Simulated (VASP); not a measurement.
# Cu3Au (Pm-3m) in VASP: single point with PBE

Aim: the single point of Cu3Au with PBE.

All numbers are computed with VASP 6.6.1; they aren't measurements. Logs are shortened: lines on timing, memory, paths and dates and some standing lists are left out, and cuts for length are marked.

### 1 The cell of the first run

It takes space group Pm-3m (No. 221, cubic). The conventional cell has a = 3.780 Å, b = 3.780 Å, c = 3.780 Å, α = 90.00°, β = 90.00°, γ = 90.00°. Cu (site symmetry 4/mmm) has 8 Cu at 2.67 Å and 4 Au at 2.67 Å within 3.5 Å. Au (site symmetry m-3m) has 12 Cu at 2.67 Å within 3.5 Å.

### 2 Single point, PBE, non-collinear spin, zero start, spin-orbit coupling

Contents of INCAR:

```
SYSTEM = Cu3Au
PREC     = Accurate       ! precision mode
ENCUT    = 600            ! plane-wave cutoff, eV
EDIFF    = 1E-6           ! SCF threshold, eV
ISMEAR   = 0              ! smearing method
SIGMA    = 0.1            ! smearing width, eV
LREAL    = .FALSE.        ! projectors in reciprocal space
LASPH    = .TRUE.         ! aspherical terms in the spheres
NELM     = 200            ! most SCF steps
ALGO     = Normal         ! electronic algorithm
ISIF     = 2              ! what is computed and relaxed
LWAVE    = .FALSE.        ! write WAVECAR
LCHARG   = .TRUE.         ! write CHGCAR
LNONCOLLINEAR= .TRUE.         ! non-collinear magnetism
MAGMOM   = 0 0 0 0 0 0 0 0 0 0 0 0 ! initial moments
LORBIT   = 11             ! projections on sites
LSORBIT  = .TRUE.         ! spin-orbit coupling
GGA_COMPAT= .FALSE.      
LORBMOM  = .TRUE.       
LMAXMIX  = 4              ! l up to which the mixer works
GGA      = PE             ! functional
LVHAR    = .TRUE.       
NBANDS   = 58             ! bands
```

Contents of KPOINTS:

```
Automatic mesh
0
G
  12 12 12
  0 0 0
```

Contents of POSCAR:

```
Cu3Au
1.0
    3.7802773656      0.0000000000      0.0000000000
    0.0000000000      3.7802773656      0.0000000000
    0.0000000000      0.0000000000      3.7802773656
Cu Au
3 1
Direct
    0.0000000000      0.5000000000      0.5000000000
    0.5000000000      0.0000000000      0.5000000000
    0.5000000000      0.5000000000      0.0000000000
    0.0000000000      0.0000000000      0.0000000000
```

Potentials or basis: VASP PAW PBE potentials, release 64 (Cu, Au).

Run with:

```
cat potpaw_PBE.64/Cu/POTCAR potpaw_PBE.64/Au/POTCAR > POTCAR
mpirun -np 1 vasp_ncl > vasp.out
```

OUTCAR:

```text
SYSTEM = Cu3Au
   PREC = Accurate
   ENCUT = 600
   EDIFF = 1E-6
   ISMEAR = 0
   LREAL = .FALSE.
   LASPH = .TRUE.
   NELM = 200
   ISIF = 2
   LNONCOLLINEAR = .TRUE.
   LORBIT = 11
   LSORBIT = .TRUE.
   GGA = PE

 ion  position               nearest neighbor table
   1  0.000  0.500  0.500-   2 2.67   3 2.67   4 2.67   3 2.67   4 2.67   2 2.67   4 2.67   4 2.67
                             2 2.67   3 2.67   3 2.67   2 2.67
   2  0.500  0.000  0.500-   1 2.67   3 2.67   4 2.67   3 2.67   4 2.67   1 2.67   3 2.67   3 2.67
                             1 2.67   4 2.67   4 2.67   1 2.67
   3  0.500  0.500  0.000-   1 2.67   2 2.67   4 2.67   1 2.67   2 2.67   2 2.67   4 2.67   2 2.67
                             1 2.67   4 2.67   1 2.67   4 2.67
   4  0.000  0.000  0.000-   1 2.67   2 2.67   3 2.67   1 2.67   2 2.67   1 2.67   3 2.67   1 2.67
                             2 2.67   3 2.67   2 2.67   3 2.67

  LATTYP: Found a simple cubic cell.
 ALAT       =     3.7802773656

  Lattice vectors:

 A1 = (   3.7802773656,   0.0000000000,   0.0000000000)
 A2 = (   0.0000000000,   3.7802773656,   0.0000000000)
 A3 = (   0.0000000000,   0.0000000000,   3.7802773656)

Analysis of symmetry for initial positions (statically):
=====================================================================
 Subroutine PRICEL returns:
 Original cell was already a primitive cell.

 Routine SETGRP: Setting up the symmetry group for a
 simple cubic supercell.

 Subroutine GETGRP returns: Found 48 space group operations
 (whereof 48 operations were pure point group operations)
 out of a pool of 48 trial point group operations.

The static configuration has the point symmetry O_h .

Analysis of symmetry for dynamics (positions and initial velocities):
=====================================================================
 Subroutine PRICEL returns:
 Original cell was already a primitive cell.

 Routine SETGRP: Setting up the symmetry group for a
 simple cubic supercell.

 Subroutine GETGRP returns: Found 48 space group operations
 (whereof 48 operations were pure point group operations)
 out of a pool of 48 trial point group operations.

The dynamic configuration has the point symmetry O_h .

Analysis of structural, dynamic, and magnetic symmetry:
=====================================================================
 Subroutine PRICEL returns:
 Original cell was already a primitive cell.

 Routine SETGRP: Setting up the symmetry group for a
 simple cubic supercell.

 Subroutine GETGRP returns: Found 48 space group operations
 (whereof 48 operations were pure point group operations)
 out of a pool of 48 trial point group operations.

The overall configuration has the point symmetry O_h .

 Subroutine INISYM returns: Found 48 space group operations
 (whereof 48 operations are pure point group operations),
 and found     1 'primitive' translations

----------------------------------------------------------------------------------------

                                     Primitive cell

  volume of cell :      54.0220

  direct lattice vectors                    reciprocal lattice vectors
     3.780277366  0.000000000  0.000000000     0.264530854  0.000000000  0.000000000
     0.000000000  3.780277366  0.000000000     0.000000000  0.264530854  0.000000000
     0.000000000  0.000000000  3.780277366     0.000000000  0.000000000  0.264530854

  length of vectors
     3.780277366  3.780277366  3.780277366     0.264530854  0.264530854  0.264530854

  position of ions in fractional coordinates (direct lattice)
     0.000000000  0.500000000  0.500000000
     0.500000000  0.000000000  0.500000000
     0.500000000  0.500000000  0.000000000
     0.000000000  0.000000000  0.000000000

  ion indices of the primitive-cell ions
   primitive index   ion index
                 1           1
                 2           2
                 3           3
                 4           4

----------------------------------------------------------------------------------------

 KPOINTS: Automatic mesh

Automatic generation of k-mesh.
 Grid dimensions read from file:
 generate k-points for:   12   12   12

 Generating k-lattice:

  Cartesian coordinates                     Fractional coordinates (reciprocal lattice)
[... 117 lines left out ...]
 fundamental gap:      0.0571697899
 Fermi energy:         7.9573409845

 k-point     1 :       0.0000    0.0000    0.0000
  band No.  band energies     occupation
      1      -1.4996      1.00000
      2      -1.4996      1.00000
      3       1.4331      1.00000
      4       1.4331      1.00000
      5       1.4331      1.00000
      6       1.4331      1.00000
[... 1405 lines left out ...]
     55      17.2466      0.00000
     56      17.2466      0.00000

 [... further k-points ...]

 [bands above 56 left out]

------------------------ aborting loop because EDIFF is reached ----------------------------------------

  FORCE on cell =-STRESS in cart. coord.  units (eV):
  Direction    XX          YY          ZZ          XY          YZ          ZX
  --------------------------------------------------------------------------------------
  -------------------------------------------------------------------------------------
  Total       -0.0934851     -0.0934851     -0.0934851      0.0000000     -0.0000000     -0.0000000
  in kB       -2.7725669     -2.7725669     -2.7725669      0.0000000     -0.0000000     -0.0000000
  external PRESSURE =      -2.7725669 kB  Pullay stress =       0.0000000 kB

 VOLUME and BASIS-vectors are now :
 -----------------------------------------------------------------------------
  energy-cutoff  :      600.00
  volume of cell :       54.02
      direct lattice vectors                 reciprocal lattice vectors
     3.780277366  0.000000000  0.000000000     0.264530854  0.000000000  0.000000000
     0.000000000  3.780277366  0.000000000     0.000000000  0.264530854  0.000000000
     0.000000000  0.000000000  3.780277366     0.000000000  0.000000000  0.264530854

 POSITION                                       TOTAL-FORCE (eV/Angst)
 -----------------------------------------------------------------------------------
      0.00000      1.89014      1.89014         0.000000      0.000000      0.000000
      1.89014      0.00000      1.89014         0.000000      0.000000      0.000000
      1.89014      1.89014      0.00000         0.000000      0.000000      0.000000
      0.00000      0.00000      0.00000         0.000000      0.000000      0.000000
 -----------------------------------------------------------------------------------
    total drift:                                0.000000      0.000000      0.000000

  FREE ENERGIE OF THE ION-ELECTRON SYSTEM (eV)
  ---------------------------------------------------
  free  energy   TOTEN  =       -14.9198556269 eV

  energy  without entropy=      -14.9145183774  energy(sigma->0) =      -14.91718700

 orbital moment (x)

 # of ion     p       d       tot
 ----------------------------------------
  1         0.000  -0.000  -0.000
  2         0.000   0.000   0.000
  3         0.000  -0.000   0.000
  4        -0.000   0.000   0.000
 ----------------------------------------
            0.000   0.000   0.000

 orbital moment (y)

 # of ion     p       d       tot
 ----------------------------------------
  1        -0.000  -0.000  -0.000
  2        -0.000   0.000   0.000
  3        -0.000   0.000   0.000
  4         0.000   0.000   0.000
 ----------------------------------------
            0.000   0.000   0.000

 orbital moment (z)

 # of ion     p       d       tot
 ----------------------------------------
  1         0.000  -0.000  -0.000
  2         0.000   0.000   0.000
  3         0.000   0.000   0.000
  4         0.000   0.000   0.000
 ----------------------------------------
            0.000   0.000   0.000

 Spin-Orbit-Coupling matrix elements

 Ion:    1  E_soc:     -0.0142548
 l=   1
     0.0000000    -0.0003847    -0.0003424
    -0.0003847     0.0000000    -0.0003424
    -0.0003424    -0.0003424     0.0000000
 l=   2
     0.0000000    -0.0004703     0.0000000    -0.0003794    -0.0014406
    -0.0004703     0.0000000    -0.0013925    -0.0004703    -0.0004642
     0.0000000    -0.0013925     0.0000000    -0.0010128     0.0000000
    -0.0003794    -0.0004703    -0.0010128     0.0000000    -0.0004278
    -0.0014406    -0.0004642     0.0000000    -0.0004278     0.0000000
 l=   3
     0.0000000     0.0000000     0.0000000     0.0000000     0.0000000     0.0000000     0.0000000
     0.0000000     0.0000000     0.0000000     0.0000000     0.0000000     0.0000000     0.0000000
     0.0000000     0.0000000     0.0000000     0.0000000     0.0000000     0.0000000     0.0000000
     0.0000000     0.0000000     0.0000000     0.0000000     0.0000000     0.0000000     0.0000000
[... 49 lines left out ...]
 l=   2
     0.0000000    -0.0140882     0.0000000    -0.0140882    -0.0546491
    -0.0140882     0.0000000    -0.0409868    -0.0140882    -0.0136623
     0.0000000    -0.0409868     0.0000000    -0.0409868     0.0000000
    -0.0140882    -0.0140882    -0.0409868     0.0000000    -0.0136623
    -0.0546491    -0.0136623     0.0000000    -0.0136623     0.0000000
 l=   3
     0.0000000     0.0000000     0.0000000     0.0000000     0.0000000     0.0000000     0.0000000
     0.0000000     0.0000000     0.0000000     0.0000000     0.0000000     0.0000000     0.0000000
     0.0000000     0.0000000     0.0000000     0.0000000     0.0000000     0.0000000     0.0000000
     0.0000000     0.0000000     0.0000000     0.0000000     0.0000000     0.0000000     0.0000000
     0.0000000     0.0000000     0.0000000     0.0000000     0.0000000     0.0000000     0.0000000
     0.0000000     0.0000000     0.0000000     0.0000000     0.0000000     0.0000000     0.0000000
     0.0000000     0.0000000     0.0000000     0.0000000     0.0000000     0.0000000     0.0000000

 total charge

# of ion       s       p       d       tot
------------------------------------------
    1        0.404   0.332   9.195   9.930
    2        0.404   0.332   9.195   9.930
    3        0.404   0.332   9.195   9.930
    4        0.644   0.468   8.648   9.761
--------------------------------------------------
tot          1.855   1.465  36.233  39.552

 magnetization (x)

# of ion       s       p       d       tot
------------------------------------------
    1       -0.000  -0.000  -0.000  -0.000
    2       -0.000  -0.000   0.000  -0.000
    3        0.000   0.000  -0.000   0.000
    4        0.000  -0.000  -0.000  -0.000
--------------------------------------------------
tot         -0.000  -0.000  -0.000  -0.000

 magnetization (y)

# of ion       s       p       d       tot
------------------------------------------
    1       -0.000  -0.000   0.000  -0.000
    2        0.000   0.000  -0.000  -0.000
    3        0.000   0.000   0.000   0.000
    4        0.000   0.000  -0.000   0.000
--------------------------------------------------
tot          0.000   0.000  -0.000   0.000

 magnetization (z)

# of ion       s       p       d       tot
------------------------------------------
    1        0.000  -0.000  -0.000  -0.000
    2        0.000  -0.000   0.000   0.000
    3        0.000  -0.000   0.000   0.000
    4        0.000  -0.000   0.000   0.000
--------------------------------------------------
tot          0.000  -0.000   0.000   0.000
```

It took 7.8 min on 1 thread of Intel Xeon 6975P-C (Granite Rapids), shared host; peak memory 0.58 GiB.

Results:

| Quantity | Value |
| --- | --- |
| Free energy | -14.9199 eV |
| Pressure | -0.3 GPa |
| Net moment | 0.00 μB per cell |
| Valence electrons inside the program's atomic spheres | Cu 9.93; Au 9.76 |

Moments on the atoms (μB; x, y, z):
```
Cu  0.00 0.00 0.00
Cu  0.00 0.00 0.00
Cu  0.00 0.00 0.00
Au  0.00 0.00 0.00
```
